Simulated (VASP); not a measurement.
**Mn: single point with PBE**

Mn:

```xyz
2
Lattice="2.6684 0.0000 0.0000 -1.3342 2.3109 0.0000 0.0000 0.0000 4.2233" Properties=species:S:1:pos:R:3 pbc="T T T"
Mn    0.0000    1.5406    1.0558
Mn    1.3342    0.7703    3.1675
```

This isn't the form of Mn at room conditions, which is a 58-atom cubic cell.

```yaml
Program: VASP 6.6.1
Task: single point
Functional: PBE
Potentials_or_basis: VASP PAW PBE potentials, release 64 (Mn_pv)
Cutoff: 540 eV
k_mesh: 6 × 6 × 4
Occupations: gaussian, width 0.1 eV
Spin: collinear spin, ferromagnetic start
Starting_moments: "[4.0, 4.0] μB"
Dipole_correction: no
Second_try: not_converged
Further_INCAR_settings: ALGO = All; EDIFF = 1e-06; NBANDS = 24
```

* Pressure: -35.2 GPa
* Band gap on the k mesh: zero (filled and empty bands overlap)
* Net moment: 0.00 μB per cell
* Valence electrons inside the program's atomic spheres: Mn 11.66

Stress tensor (GPa, compression positive):
```
-36.77   0.00   0.00
  0.00 -36.77   0.00
  0.00   0.00 -31.96
```

Levels at points of the mesh, in eV from the Fermi level:
Spin up:
```csv
k point,band 11,band 12,band 13,band 14,band 15,band 16
"(0.00, 0.00, 0.00)",-0.56,-0.31,-0.31,-0.01,-0.01,0.84
"(0.50, 0.00, 0.00)",-0.91,-0.61,-0.22,1.33,1.51,1.55
"(0.00, 0.00, 0.50)",-0.78,-0.78,-0.78,-0.78,0.93,0.93
"(0.50, 0.00, 0.50)",0.15,0.15,0.67,0.67,1.44,1.44
```
Spin down:
| k point | band 9 | band 10 | band 11 | band 12 | band 13 | band 14 | band 15 | band 16 | band 17 | band 18 |
| --- | --- | --- | --- | --- | --- | --- | --- | --- | --- | --- |
| (0.00, 0.00, 0.00) | -0.69 | -0.69 | -0.56 | -0.31 | -0.31 | -0.01 | -0.01 | 0.84 | 1.26 | 1.26 |
| (0.50, 0.00, 0.00) | -2.73 | -1.20 | -0.91 | -0.61 | -0.22 | 1.33 | 1.51 | 1.56 | 2.79 | 4.46 |
| (0.00, 0.00, 0.50) | -1.06 | -1.06 | -0.78 | -0.78 | -0.78 | -0.78 | 0.93 | 0.93 | 0.93 | 0.93 |
| (0.50, 0.00, 0.50) | -1.92 | -1.92 | 0.15 | 0.15 | 0.67 | 0.67 | 1.44 | 1.44 | 2.56 | 2.56 |

It took 41 s on 4 MPI ranks on Intel(R) Xeon(R) Platinum 8488C (Sapphire Rapids) (shared host), peak memory 0.16 GiB a rank.

Caveat: the k points lie up to 0.45 Å⁻¹ apart, too coarse for converged energies and pressures of a metal; the moments typed at the start vanished in this run.
